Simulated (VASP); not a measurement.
Input of a VASP 6.6.1 run:

File POSCAR:

```
LiZnCl3
1.0
    4.8900224919      0.0000000000      0.0000000000
    0.0000000000      4.8900224919      0.0000000000
    0.0000000000      0.0000000000      4.8900224919
Li Zn Cl
1 1 3
Direct
    0.5000000000      0.5000000000      0.5000000000
    0.0000000000      0.0000000000      0.0000000000
    0.5000000000      0.0000000000      0.0000000000
    0.0000000000      0.5000000000      0.0000000000
    0.0000000000      0.0000000000      0.5000000000
```

File INCAR.step1:

```
SYSTEM = LiZnCl3
PREC = Accurate ; ENCUT = 520
ISMEAR = 0 ; SIGMA = 0.02
LREAL = .FALSE. ; LASPH = .TRUE.
NELM = 60 ; NBANDS = 26
GGA = PE ; ALGO = Normal
EDIFF = 1E-4 ; LWAVE = .TRUE.
LCHARG = .FALSE.
```

INCAR.step2

```
SYSTEM = LiZnCl3
PREC = Accurate ; ENCUT = 520
EDIFF = 1E-7 ; ISMEAR = 0
SIGMA = 0.02 ; LREAL = .FALSE.
LASPH = .TRUE. ; NELM = 60
ALGO = Normal ; ISIF = 2
LWAVE = .FALSE. ; LCHARG = .TRUE.
METAGGA = R2SCAN ; LMIXTAU = .TRUE.
LELF = .TRUE. ; LVHAR = .TRUE.
NBANDS = 26 ; ISTART = 1
```

KPOINTS

```
regular mesh
0
G
  6 6 6
  0 0 0
```

Potentials or basis: VASP PAW PBE potentials, release 64 (Li_sv, Zn, Cl).

The run is started by

```console
$ cat potpaw_PBE.64/Li_sv/POTCAR potpaw_PBE.64/Zn/POTCAR potpaw_PBE.64/Cl/POTCAR > POTCAR
$ cp INCAR.step1 INCAR
$ mpirun -np 1 vasp_std > vasp.out
$ cp INCAR.step2 INCAR
$ mpirun -np 1 vasp_std > vasp.out
```

(1) Estimate the band gap on the k mesh.

Results:

(1) 2.28 eV (least direct gap 2.89 eV).

The r2SCAN single point behind this (5 atoms in its input) took 77 s (wall time) on one MPI rank of Intel Xeon 8481C. The host was shared, so the time is rough.
